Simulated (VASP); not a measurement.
# HfTi4Si (F-43m) in VASP: notebook

HfTi4Si is run at these levels: PBE; tasks: single point.

All numbers are computed with VASP 6.6.1; they aren't measurements. Logs are shortened: lines on timing, memory, paths and dates and some standing lists are left out, and cuts for length are marked.

## (1) The cell of the first run

Symmetry: F-43m, No. 216, cubic system. The conventional cell has a = 7.490 Å, b = 7.490 Å, c = 7.490 Å, α = 90.00°, β = 90.00°, γ = 90.00°. Hf (site symmetry -43m) has 12 Ti at 3.10 Å and 4 Si at 3.24 Å within 4.1 Å. Ti (site symmetry 3m) has 6 Ti at 2.59 to 2.71 Å and 3 Hf at 3.10 Å and 3 Si at 3.11 Å within 3.4 Å. Si (site symmetry -43m) has 12 Ti at 3.11 Å and 4 Hf at 3.24 Å within 4.1 Å.

The cell was generated, and may not be a known phase.

## (2) Single point, PBE, collinear spin

Contents of INCAR:

```
SYSTEM = HfTi4Si
ALGO = Normal
EDIFF = 1E-6
ENCUT = 500
GGA = PE
GGA_COMPAT = .False.
ISIF = 2
ISMEAR = 0
ISPIN = 2
LASPH = .True.
LCHARG = .False.
LMAXMIX = 4
LORBIT = 11
LREAL = .False.
LWAVE = .False.
MAGMOM = 0 1 1 1 1 0
NBANDS = 44
NELM = 200
PREC = Accurate
SIGMA = 0.1
```

Contents of KPOINTS:

```
k-points
0
Gamma
  4 4 4
  0 0 0
```

Contents of POSCAR:

```
HfTi4Si
1.0
    0.0000000000      3.7449938699      3.7449938699
    3.7449938699      0.0000000000      3.7449938699
    3.7449938699      3.7449938699      0.0000000000
Hf Ti Si
1 4 1
Direct
    0.0000000000      0.0000000000      0.0000000000
    0.6279210399      0.6279210399      0.1162368802
    0.6279210399      0.1162368802      0.6279210399
    0.1162368802      0.6279210399      0.6279210399
    0.6279210399      0.6279210399      0.6279210399
    0.2500000000      0.2500000000      0.2500000000
```

Potentials or basis: VASP PAW PBE potentials, release 64 (Hf_pv, Ti_sv, Si).

The run is started by

```bash
$ cat potpaw_PBE.64/Hf_pv/POTCAR potpaw_PBE.64/Ti_sv/POTCAR potpaw_PBE.64/Si/POTCAR > POTCAR
$ mpirun -np 1 vasp_std > vasp.out
```

OUTCAR:

```text
SYSTEM = HfTi4Si
   EDIFF = 1E-6
   ENCUT = 500
   GGA = PE
   ISIF = 2
   ISMEAR = 0
   ISPIN = 2
   LASPH = .True.
   LORBIT = 11
   LREAL = .False.
   NELM = 200
   PREC = Accurate

 ion  position               nearest neighbor table
   1  0.000  0.000  0.000-   2 3.10   3 3.10   2 3.10   4 3.10   3 3.10   4 3.10   5 3.10   5 3.10
                             5 3.10   2 3.10   3 3.10   4 3.10   6 3.24   6 3.24   6 3.24   6 3.24
   2  0.628  0.628  0.116-   3 2.59   4 2.59   5 2.59   5 2.71   3 2.71   4 2.71   1 3.10   1 3.10
                             1 3.10
   3  0.628  0.116  0.628-   2 2.59   4 2.59   5 2.59   2 2.71   5 2.71   4 2.71   1 3.10   1 3.10
                             1 3.10
   4  0.116  0.628  0.628-   2 2.59   3 2.59   5 2.59   5 2.71   2 2.71   3 2.71   1 3.10   1 3.10
                             1 3.10
   5  0.628  0.628  0.628-   2 2.59   3 2.59   4 2.59   2 2.71   3 2.71   4 2.71   1 3.10   1 3.10
                             1 3.10
   6  0.250  0.250  0.250-   1 3.24   1 3.24   1 3.24   1 3.24

  LATTYP: Found a face centered cubic cell.
 ALAT       =     7.4899877398

  Lattice vectors:

 A1 = (   0.0000000000,   3.7449938699,   3.7449938699)
 A2 = (   3.7449938699,   0.0000000000,   3.7449938699)
 A3 = (   3.7449938699,   3.7449938699,   0.0000000000)

Analysis of symmetry for initial positions (statically):
=====================================================================
 Subroutine PRICEL returns:
 Original cell was already a primitive cell.

 Routine SETGRP: Setting up the symmetry group for a
 face centered cubic supercell.

 Subroutine GETGRP returns: Found 24 space group operations
 (whereof 24 operations were pure point group operations)
 out of a pool of 48 trial point group operations.

The static configuration has the point symmetry T_d .

Analysis of symmetry for dynamics (positions and initial velocities):
=====================================================================
 Subroutine PRICEL returns:
 Original cell was already a primitive cell.

 Routine SETGRP: Setting up the symmetry group for a
 face centered cubic supercell.

 Subroutine GETGRP returns: Found 24 space group operations
 (whereof 24 operations were pure point group operations)
 out of a pool of 48 trial point group operations.

The dynamic configuration has the point symmetry T_d .

Analysis of structural, dynamic, and magnetic symmetry:
=====================================================================
 Subroutine PRICEL returns:
 Original cell was already a primitive cell.

 Routine SETGRP: Setting up the symmetry group for a
 face centered cubic supercell.

 Subroutine GETGRP returns: Found 24 space group operations
[... 135 lines left out ...]
 Free energy of the ion-electron system (eV)
  ---------------------------------------------------
  ext. energy  EPLUGINS =         0.00000000
  ---------------------------------------------------
  free energy    TOTEN  =       -45.72242088 eV

  energy without entropy =      -45.67854878  energy(sigma->0) =      -45.70048483

 E-fermi :   7.8246     XC(G=0): -11.4142

 val. band max:        7.8136739194   @ k =  -0.2500   0.2500   0.0000
 cond. band min:       7.8394371593   @ k =   0.5000   0.5000   0.0000
 fundamental gap:      0.0257632400
 Fermi energy:         7.8245576429

 spin component 1

 k-point     1 :       0.0000    0.0000    0.0000
  band No.  band energies     occupation
      1     -48.6122      1.00000
      2     -48.3687      1.00000
      3     -48.3687      1.00000
      4     -48.3687      1.00000
      5     -25.6304      1.00000
      6     -25.0947      1.00000
[... 357 lines left out ...]
     42      11.0862      0.00000
     43      11.2513      0.00000
 Fermi energy:         7.8245576429

 spin component 2

 k-point     1 :       0.0000    0.0000    0.0000
  band No.  band energies     occupation
      1     -48.5381      1.00000
      2     -48.2953      1.00000
      3     -48.2953      1.00000
      4     -48.2953      1.00000
      5     -25.5368      1.00000
      6     -25.0226      1.00000
[... 357 lines left out ...]
     42      11.1540      0.00000
     43      11.3357      0.00000
 [bands above 43 left out]

------------------------ aborting loop because EDIFF is reached ----------------------------------------

  FORCE on cell =-STRESS in cart. coord.  units (eV):
  Direction    XX          YY          ZZ          XY          YZ          ZX
  --------------------------------------------------------------------------------------
  -------------------------------------------------------------------------------------
  Total       -0.1340205     -0.1340205     -0.1340205      0.0000000      0.0000000     -0.0000000
  in kB       -2.0440826     -2.0440826     -2.0440826      0.0000000      0.0000000     -0.0000000
  external PRESSURE =      -2.0440826 kB  Pullay stress =       0.0000000 kB

 VOLUME and BASIS-vectors are now :
 -----------------------------------------------------------------------------
  energy-cutoff  :      500.00
  volume of cell :      105.05
      direct lattice vectors                 reciprocal lattice vectors
     0.000000000  3.744993870  3.744993870    -0.133511567  0.133511567  0.133511567
     3.744993870  0.000000000  3.744993870     0.133511567 -0.133511567  0.133511567
     3.744993870  3.744993870  0.000000000     0.133511567  0.133511567 -0.133511567

 POSITION                                       TOTAL-FORCE (eV/Angst)
 -----------------------------------------------------------------------------------
      0.00000      0.00000      0.00000         0.000000      0.000000      0.000000
      2.78687      2.78687      4.70312         0.006174      0.006174     -0.006174
      2.78687      4.70312      2.78687         0.006174     -0.006174      0.006174
      4.70312      2.78687      2.78687        -0.006174      0.006174      0.006174
      4.70312      4.70312      4.70312        -0.006174     -0.006174     -0.006174
      1.87250      1.87250      1.87250         0.000000      0.000000      0.000000
 -----------------------------------------------------------------------------------
    total drift:                                0.000002      0.000002      0.000002

  FREE ENERGIE OF THE ION-ELECTRON SYSTEM (eV)
  ---------------------------------------------------
  free  energy   TOTEN  =       -45.7224208806 eV

  energy  without entropy=      -45.6785487791  energy(sigma->0) =      -45.70048483

 total charge

# of ion       s       p       d       tot
------------------------------------------
    1        0.352   6.371   1.551   8.275
    2        2.257   6.102   2.085  10.443
    3        2.257   6.102   2.085  10.443
    4        2.257   6.102   2.085  10.443
    5        2.257   6.102   2.085  10.443
    6        0.726   0.760   0.000   1.486
--------------------------------------------------
tot         10.105  31.538   9.891  51.534

 magnetization (x)

# of ion       s       p       d       tot
------------------------------------------
    1       -0.001   0.001  -0.012  -0.012
    2        0.001   0.006   0.078   0.086
    3        0.001   0.006   0.078   0.086
    4        0.001   0.006   0.078   0.086
    5        0.001   0.006   0.078   0.086
    6       -0.001  -0.003   0.000  -0.004
--------------------------------------------------
tot          0.004   0.023   0.301   0.328
```

OSZICAR:

```text
N       E                     dE             d eps       ncg     rms          rms(c)
DAV:   1     0.777431954802E+03    0.77743E+03   -0.29708E+04  1408   0.160E+03
DAV:   2     0.485522436987E+02   -0.72888E+03   -0.70695E+03  1408   0.510E+02
DAV:   3    -0.362650467136E+02   -0.84817E+02   -0.79749E+02  2244   0.151E+02
[... 21 lines left out ...]
DAV:  25    -0.457223365890E+02   -0.87296E-04   -0.13982E-03  1808   0.127E-01    0.426E-02
DAV:  26    -0.457224023956E+02   -0.65807E-04   -0.39427E-04  1784   0.921E-02    0.447E-02
DAV:  27    -0.457224151621E+02   -0.12767E-04   -0.22256E-04  1884   0.544E-02    0.459E-02
DAV:  28    -0.457224187733E+02   -0.36112E-05   -0.41426E-05  2036   0.227E-02    0.368E-02
DAV:  29    -0.457224204724E+02   -0.16991E-05   -0.13892E-05  1616   0.123E-02    0.682E-03
DAV:  30    -0.457224208806E+02   -0.40818E-06   -0.32128E-06  1316   0.908E-03
   1 F= -.45722421E+02 E0= -.45700485E+02  d E =-.438721E-01  mag=     0.4151
```

stdout:

```text
POSCAR found type information on POSCAR HfTiSi
 POSCAR found :  3 types and       6 ions
 scaLAPACK will be used
 LDA part: xc-table for (Slater+PW92), standard interpolation
 POSCAR, INCAR and KPOINTS ok, starting setup
 FFT: planning ... GRIDC
 FFT: planning ... GRID_SOFT
 FFT: planning ... GRID
 WAVECAR not read
 entering main loop
```

Run time: 3.8 min. Hardware: 1 thread of Intel Xeon 8481C, shared host; peak memory 0.31 GiB.

Results:

| Property | Result |
| --- | --- |
| Free energy | -45.7224 eV |
| Pressure | -0.2 GPa |
| Largest force | 0.011 eV/Å |
| Net moment | 0.42 μB per cell |
| Site moments | Hf -0.01; Ti +0.09; Si -0.00 μB |
| Valence electrons inside the program's atomic spheres | Hf 8.28; Ti 10.44; Si 1.49 |

Forces in eV/Å, atoms in the order of the input:
```
Hf   0.000  0.000  0.000
Ti   0.006  0.006 -0.006
Ti   0.006 -0.006  0.006
Ti  -0.006  0.006  0.006
Ti  -0.006 -0.006 -0.006
Si   0.000  0.000  0.000
```

Caveat: the k points lie up to 0.36 Å⁻¹ apart; a moment this small can come from the mesh or the smearing; spin-orbit coupling is left out, which moves the levels of the heavy elements.

## (3) Single point, PBE

This run uses another cell than the first one, of 17.59 Å³/atom.

Contents of INCAR:

```
SYSTEM = HfTi4Si
  PREC = Accurate
  ENCUT = 500
  EDIFF = 1E-6
  ISMEAR = -5
  SIGMA = 0.1
  LREAL = .False.
  LASPH = .True.
  NELM = 120
  ALGO = Normal
  ISIF = 2
  LWAVE = .False.
  LCHARG = .False.
  GGA = PE
  NBANDS = 40
  GGA_COMPAT = .False.
```

Contents of KPOINTS:

```
regular mesh
0
Gamma
  10 10 10
  0 0 0
```

Contents of POSCAR:

```
HfTi4Si
1.0
    0.0000000000      3.7504977340      3.7504977340
    3.7504977340      0.0000000000      3.7504977340
    3.7504977340      3.7504977340      0.0000000000
Hf Ti Si
1 4 1
Direct
    0.0000000000      0.0000000000      0.0000000000
    0.6278873491      0.6278873491      0.1163379527
    0.6278873491      0.1163379527      0.6278873491
    0.1163379527      0.6278873491      0.6278873491
    0.6278873491      0.6278873491      0.6278873491
    0.2500000000      0.2500000000      0.2500000000
```

Potentials or basis: VASP PAW PBE potentials, release 64 (Hf_pv, Ti_sv, Si).

The run is started by

```bash
$ cat potpaw_PBE.64/Hf_pv/POTCAR potpaw_PBE.64/Ti_sv/POTCAR potpaw_PBE.64/Si/POTCAR > POTCAR
$ mpirun -np 1 vasp_std > vasp.out
```

OUTCAR:

```text
SYSTEM = HfTi4Si
   PREC = Accurate
   ENCUT = 500
   EDIFF = 1E-6
   ISMEAR = -5
   LREAL = .False.
   LASPH = .True.
   NELM = 120
   ISIF = 2
   GGA = PE

 ion  position               nearest neighbor table
   1  0.000  0.000  0.000-   2 3.10   3 3.10   5 3.10   2 3.10   4 3.10   5 3.10   3 3.10   4 3.10
                             5 3.10   2 3.10   3 3.10   4 3.10   6 3.25   6 3.25   6 3.25   6 3.25
   2  0.628  0.628  0.116-   3 2.59   4 2.59   5 2.59   5 2.71   3 2.71   4 2.71   1 3.10   1 3.10
                             1 3.10
   3  0.628  0.116  0.628-   2 2.59   4 2.59   5 2.59   2 2.71   5 2.71   4 2.71   1 3.10   1 3.10
                             1 3.10
   4  0.116  0.628  0.628-   2 2.59   3 2.59   5 2.59   5 2.71   2 2.71   3 2.71   1 3.10   1 3.10
                             1 3.10
[... 1245 lines left out ...]
  in kB       -3.1538905     -3.1538905     -3.1538905     -0.0000000     -0.0000000     -0.0000000
  external PRESSURE =      -3.1538905 kB  Pullay stress =       0.0000000 kB

 VOLUME and BASIS-vectors are now :
 -----------------------------------------------------------------------------
  energy-cutoff  :      500.00
  volume of cell :      105.51
      direct lattice vectors                 reciprocal lattice vectors
     0.000000000  3.750497734  3.750497734    -0.133315638  0.133315638  0.133315638
     3.750497734  0.000000000  3.750497734     0.133315638 -0.133315638  0.133315638
     3.750497734  3.750497734  0.000000000     0.133315638  0.133315638 -0.133315638

 POSITION                                       TOTAL-FORCE (eV/Angst)
 -----------------------------------------------------------------------------------
      0.00000      0.00000      0.00000        -0.000000     -0.000000     -0.000000
      2.79122      2.79122      4.70978        -0.008282     -0.008282      0.008282
      2.79122      4.70978      2.79122        -0.008282      0.008282     -0.008282
      4.70978      2.79122      2.79122         0.008282     -0.008282     -0.008282
      4.70978      4.70978      4.70978         0.008282      0.008282      0.008282
      1.87525      1.87525      1.87525        -0.000000     -0.000000     -0.000000
 -----------------------------------------------------------------------------------
    total drift:                                0.000001      0.000001      0.000001

  FREE ENERGIE OF THE ION-ELECTRON SYSTEM (eV)
  ---------------------------------------------------
  free  energy   TOTEN  =       -45.6888863837 eV

  energy  without entropy=      -45.6888863837  energy(sigma->0) =      -45.68888638
```

OSZICAR:

```text
N       E                     dE             d eps       ncg     rms          rms(c)
DAV:   1     0.765205941381E+03    0.76521E+03   -0.30325E+04  3792   0.176E+03
DAV:   2     0.471610009892E+02   -0.71804E+03   -0.70105E+03  3792   0.552E+02
DAV:   3    -0.370184873959E+02   -0.84179E+02   -0.80445E+02  6256   0.160E+02
DAV:   4    -0.481642049946E+02   -0.11146E+02   -0.10919E+02  5824   0.488E+01
DAV:   5    -0.487560495519E+02   -0.59184E+00   -0.59095E+00  5768   0.105E+01    0.501E+01
DAV:   6    -0.463563985744E+02    0.23997E+01   -0.17301E+01  5584   0.283E+01    0.188E+01
DAV:   7    -0.465146379032E+02   -0.15824E+00   -0.12896E+01  5240   0.137E+01    0.256E+01
DAV:   8    -0.456660561958E+02    0.84858E+00   -0.53763E+00  5240   0.115E+01    0.597E+00
DAV:   9    -0.456893528040E+02   -0.23297E-01   -0.35326E-01  5544   0.354E+00    0.790E-01
DAV:  10    -0.456885572279E+02    0.79558E-03   -0.43235E-02  5608   0.982E-01    0.508E-01
DAV:  11    -0.456890073347E+02   -0.45011E-03   -0.10791E-02  4808   0.684E-01    0.437E-01
DAV:  12    -0.456888722177E+02    0.13512E-03   -0.13230E-03  5312   0.248E-01    0.654E-02
DAV:  13    -0.456888823108E+02   -0.10093E-04   -0.32334E-04  5120   0.119E-01    0.366E-02
DAV:  14    -0.456888830010E+02   -0.69025E-06   -0.27330E-05  4888   0.328E-02    0.101E-02
DAV:  15    -0.456888857569E+02   -0.27558E-05   -0.44334E-06  4520   0.117E-02    0.787E-03
DAV:  16    -0.456888863837E+02   -0.62683E-06   -0.57230E-07  3048   0.496E-03
   1 F= -.45688886E+02 E0= -.45688886E+02  d E =0.000000E+00
```

Run time: 5.1 min. Hardware: 1 thread of Intel Xeon 8481C, shared host; peak memory 0.35 GiB.

Results:

```yaml
Free_energy: -45.6889 eV
Pressure: -0.3 GPa
Largest_force: 0.014 eV/Å
Band_gap_on_the_k_mesh: zero (bands 31 and 32 overlap by 0.44 eV)
```

Forces in eV/Å, atoms in the order of the input:
```
Hf   0.000  0.000  0.000
Ti  -0.008 -0.008  0.008
Ti  -0.008  0.008 -0.008
Ti   0.008 -0.008 -0.008
Ti   0.008  0.008  0.008
Si   0.000  0.000  0.000
```

Levels at points of the mesh, in eV from the Fermi level:
| k point | band 28 | band 29 | band 30 | band 31 | band 32 | band 33 | band 34 | band 35 |
| --- | --- | --- | --- | --- | --- | --- | --- | --- |
| (0.00, 0.00, 0.00) | -0.93 | -0.48 | -0.48 | 0.17 | 0.17 | 0.17 | 0.69 | 0.69 |
| (0.50, 0.00, 0.00) | -0.60 | -0.60 | 0.04 | 0.08 | 0.09 | 0.09 | 0.50 | 0.50 |
| (0.50, 0.50, 0.00) | -0.99 | -0.72 | -0.31 | -0.03 | 0.26 | 0.48 | 0.48 | 0.80 |

Caveat: spin-orbit coupling is left out, which moves the levels of the heavy elements; tetrahedron occupations give inexact forces and stress in metals.

The gap in the log of VASP goes by the Fermi energy; the results here count the filled bands.